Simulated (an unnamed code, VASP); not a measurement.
# One calculation of SrO, two programs

```
CELL_PARAMETERS angstrom
3.64863 0.00000 0.00000
-1.82431 3.15980 0.00000
0.00000 0.00000 5.95812
ATOMIC_POSITIONS crystal
Sr 0.00000 0.00000 0.00000
Sr 0.00000 0.00000 0.50000
O 0.33333 0.66667 0.25000
O 0.66667 0.33333 0.75000
```

Alike in both runs: task relaxation of cell and atoms; functional r2SCAN; k mesh 6 × 6 × 6; occupations gaussian, width 0.02 eV; no spin polarisation.

|  | VASP | unnamed code |
| --- | --- | --- |
| version | VASP 6.6.1 | unnamed code |
| potentials or method | VASP PAW PBE potentials, release 64 (Sr_sv, O) | scalar-relativistic, plane waves, PAW |
| plane-wave cutoff (eV) | 600 | 500 |
| valence electrons in the cell | 32 | 32 |

```tsv
	VASP	unnamed code	unnamed code less VASP
gap on the k mesh at the Fermi level, each at its own relaxed structure (eV)	3.93	3.98	+0.054
relaxed volume (Å³/atom)	17.29	17.20	-0.090
```

VASP's potentials were made for PBE, not for r2SCAN.

Cost of the runs:

- unnamed code: 12 s of wall time on 1 thread of an Intel Xeon 6975P-C (Granite Rapids), started by `dft run input.yaml --threads 1 --pin off --max-ram 2560MiB --backend cpu --events-out ev --progress --plain --runs-dir out`.

Each time is that of a single run on a shared host, so it is rough. The unnamed code's time covers its whole relaxation, of 4 steps. The unnamed code was a development build. These times show the scale of the cost.
